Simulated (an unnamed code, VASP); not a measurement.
# TiC: VASP beside the unnamed code

The input INCAR:

```
SYSTEM = TiC
PREC = Accurate ; ENCUT = 520
EDIFF = 1E-7 ; ISMEAR = 0
SIGMA = 0.15 ; LREAL = .False.
LASPH = .True. ; NELM = 80
ALGO = Fast ; ISIF = 2
LWAVE = .False. ; LCHARG = .True.
GGA = PS ; LELF = .True.
LVHAR = .True. ; NBANDS = 24
```

Contents of KPOINTS:

```
regular mesh
0
Gamma
  20 20 14
  0 0 0
```

Contents of POSCAR:

```
TiC
1.0
    0.0000000000     -2.1466854843     -2.1466854843
    0.0000000000      2.1466854843     -2.1466854843
    4.2933709686      0.0000000000      0.0000000000
Ti C
2 2
Direct
    0.4301248361      0.5698751639      0.5000000000
    0.0698751639     -0.0698751639      0.0000000000
    0.5170893684      0.4829106316      0.0000000000
   -0.0170893684      0.0170893684      0.5000000000
```

Input for the unnamed code:

```yaml
crystal:
  lattice:
    - [0.0, -2.1466854843, -2.1466854843]
    - [0.0, 2.1466854843, -2.1466854843]
    - [4.2933709686, 0.0, 0.0]
  atoms:
    - { symbol: Ti, position: [0.4301248361, 0.5698751639, 0.5] }
    - { symbol: Ti, position: [0.0698751639, -0.0698751639, 0.0] }
    - { symbol: C, position: [0.5170893684, 0.4829106316, 0.0] }
    - { symbol: C, position: [-0.0170893684, 0.0170893684, 0.5] }
basis:
  ecutwfc: 420
kpoints:
  mp_grid: { grid: [20, 20, 14] }
hamiltonian:
  xc: pbesol
scf:
  occupations: { method: gaussian, width: 0.15 }
output:
  forces: true
  stress: true
  eigenvalues: true
```

Change from the starting cell: mode 4 (296.5 1/cm) frozen in, largest displacement -0.300 Å.

Alike in both runs: task single point; functional PBEsol; k mesh 20 × 20 × 14; occupations gaussian, width 0.15 eV; no spin polarisation.

|  | VASP | unnamed code |
| --- | --- | --- |
| version | VASP 6.6.1 | unnamed code |
| potentials or method | VASP PAW PBE potentials, release 64 (Ti_sv, C) | scalar-relativistic, plane waves, PAW |
| plane-wave cutoff (eV) | 520 | 420 |
| valence electrons in the cell | 32 | 32 |

The unnamed code gave:

| Quantity | Value |
| --- | --- |
| gap on the k mesh at the Fermi level (eV) | none |
| pressure (GPa) | 12.1 |
| traceless stress, the component that is largest in VASP (GPa) | -16.98 |
| rms of the force components (eV/Å) | 2.137 |

Which values does VASP return?

gap on the k mesh at the Fermi level (eV): none; pressure (GPa): 12.3; traceless stress, the component that is largest in VASP (GPa): -17.02; rms of the force components (eV/Å): 2.141.

VASP's potentials were made for PBE, not for PBEsol. Atom by atom the forces differ by 0.010 eV/Å (rms over components). A gap of «none» marks a metal or a gap that the smearing closes.

Cost of the runs:

- unnamed code: 18 s of wall time on 2 threads of an Arm Neoverse V2, started by `dft run input.yaml --threads 2 --pin off --max-ram 5120MiB --backend cpu --events-out ev --progress --plain --runs-dir out`.

Each run was timed once on a host shared with other jobs, which can slow it. A time includes anything else that the run computed. The unnamed code was a development build. These times show the scale of the cost.
